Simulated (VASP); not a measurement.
# Cd4Se (Pm-3m) in VASP: a series of runs, part 2 of 2

VASP 6.6.1.

## Step 3: Relaxation of cell and atoms, PBE

This run uses another cell than the first one, of 26.53 Å³/atom.

INCAR

```
SYSTEM = Cd4Se
PREC = Accurate
ENCUT = 500
EDIFF = 1E-7
ISMEAR = 0
SIGMA = 0.2
LREAL = .False.
LASPH = .True.
NELM = 120
ALGO = Normal
ISIF = 3
LWAVE = .False.
LCHARG = .False.
GGA = PE
IBRION = 2
NSW = 36
EDIFFG = -0.08
GGA_COMPAT = .False.
NELMIN = 4
```

KPOINTS

```
Automatic mesh
0
Gamma
  3 3 3
  0 0 0
```

POSCAR

```
Cd4Se
1.0
    5.1000000000      0.0000000000      0.0000000000
    0.0000000000      5.1000000000      0.0000000000
    0.0000000000      0.0000000000      5.1000000000
Cd Se
4 1
Direct
    0.0000000000      0.5000000000      0.5000000000
    0.5000000000      0.0000000000      0.5000000000
    0.5000000000      0.5000000000      0.0000000000
    0.0000000000      0.0000000000      0.0000000000
    0.5000000000      0.5000000000      0.5000000000
```

Potentials or basis: VASP PAW PBE potentials, release 64 (Cd, Se).

Command:

```
$ cat potpaw_PBE.64/Cd/POTCAR potpaw_PBE.64/Se/POTCAR > POTCAR
$ mpirun -np 1 vasp_std > vasp.out
```

OUTCAR:

```text
SYSTEM = Cd4Se
   PREC = Accurate
   ENCUT = 500
   EDIFF = 1E-7
   ISMEAR = 0
   LREAL = .False.
   LASPH = .True.
   NELM = 120
   ISIF = 3
   GGA = PE
   IBRION = 2
   NSW = 36
   EDIFFG = -0.08
   NELMIN = 4

 ion  position               nearest neighbor table
   1  0.000  0.500  0.500-   5 2.55   5 2.55   4 3.61   2 3.61   3 3.61   4 3.61   2 3.61   4 3.61
                             4 3.61   2 3.61   3 3.61   3 3.61   3 3.61   2 3.61
[... 379 lines left out ...]
  -------------------------------------------------------------------------------------
  Total        0.2147284      0.2147284      0.2147284     -0.0000000      0.0000000      0.0000000
  in kB        2.2015507      2.2015507      2.2015507     -0.0000000      0.0000000      0.0000000
  external PRESSURE =       2.2015507 kB  Pullay stress =       0.0000000 kB

 VOLUME and BASIS-vectors are now :
 -----------------------------------------------------------------------------
  energy-cutoff  :      500.00
  volume of cell :      156.27
      direct lattice vectors                 reciprocal lattice vectors
     5.386299427  0.000000000  0.000000000     0.185656222  0.000000000  0.000000000
    -0.000000000  5.386299427  0.000000000    -0.000000000  0.185656222  0.000000000
    -0.000000000 -0.000000000  5.386299427    -0.000000000 -0.000000000  0.185656222

 POSITION                                       TOTAL-FORCE (eV/Angst)
 -----------------------------------------------------------------------------------
     -0.00000      2.69315      2.69315         0.000000      0.000000      0.000000
      2.69315     -0.00000      2.69315         0.000000      0.000000      0.000000
      2.69315      2.69315      0.00000        -0.000000     -0.000000      0.000000
      0.00000      0.00000      0.00000        -0.000000     -0.000000      0.000000
      2.69315      2.69315      2.69315        -0.000000     -0.000000      0.000000
 -----------------------------------------------------------------------------------
    total drift:                               -0.000000     -0.000000     -0.000000

  FREE ENERGIE OF THE ION-ELECTRON SYSTEM (eV)
  ---------------------------------------------------
  free  energy   TOTEN  =        -4.9251239278 eV

  energy  without entropy=       -4.8314427334  energy(sigma->0) =       -4.87828333

 reached required accuracy - stopping structural energy minimisation
```

OSZICAR:

```text
N       E                     dE             d eps       ncg     rms          rms(c)
DAV:   1     0.408918327047E+03    0.40892E+03   -0.27285E+04   256   0.156E+03
DAV:   2     0.149948221170E+02   -0.39392E+03   -0.38642E+03   256   0.404E+02
DAV:   3    -0.456012930542E+01   -0.19555E+02   -0.19462E+02   304   0.919E+01
[... 19 lines left out ...]
DAV:   7    -0.492511634187E+01   -0.29797E-03   -0.41067E-04   272   0.126E-01    0.152E-02
DAV:   8    -0.492512154537E+01   -0.52035E-05   -0.17421E-05   272   0.225E-02    0.840E-03
DAV:   9    -0.492512311654E+01   -0.15712E-05   -0.22466E-06   272   0.725E-03    0.458E-03
DAV:  10    -0.492512402398E+01   -0.90744E-06   -0.69536E-07   224   0.425E-03    0.850E-04
DAV:  11    -0.492512392781E+01    0.96171E-07   -0.18264E-07   200   0.187E-03
   2 F= -.49251239E+01 E0= -.48782833E+01  d E =-.464839E+00
```

Run time: 33 s. Hardware: 1 thread of Intel Xeon 8481C, shared host; peak memory 0.24 GiB.

What came out:

```
Free energy                           : -4.9251 eV
Relaxed volume                        : 31.25 Å³/atom
Relaxed cell                          : a = 5.386 Å, b = 5.386 Å, c = 5.386 Å, α = 90.00°, β = 90.00°, γ = 90.00°
Space group after relaxing (to 0.1 Å) : Pm-3m (No. 221)
Energy gained by relaxing             : 93.0 meV/atom
Ionic steps                           : 2
Pressure after relaxing               : 0.2 GPa
Band gap on the k mesh                : zero (bands 27 and 28 overlap by 0.20 eV)
```

The path:
| step | energy change (eV) | largest force (eV/Å) | pressure (GPa) | volume (Å³) |
| --- | --- | --- | --- | --- |
| 1 | 0.0000 | 0.0000 | 7.03 | 132.65 |
| 2 | -0.4648 | 0.0000 | 0.22 | 156.27 |

Final structure:
```
Cd Se
1.0
     5.38630    0.00000    0.00000
     0.00000    5.38630    0.00000
     0.00000    0.00000    5.38630
Cd Se
4 1
Direct
  0.00000 0.50000 0.50000
  0.50000 0.00000 0.50000
  0.50000 0.50000 0.00000
  0.00000 0.00000 0.00000
  0.50000 0.50000 0.50000
```

Caveat: the k points lie up to 0.39 Å⁻¹ apart in the final cell; the volume moved by over 15 % at a fixed basis, so the end points are rough; semilocal functionals underestimate gaps, and a narrow one can read as zero.
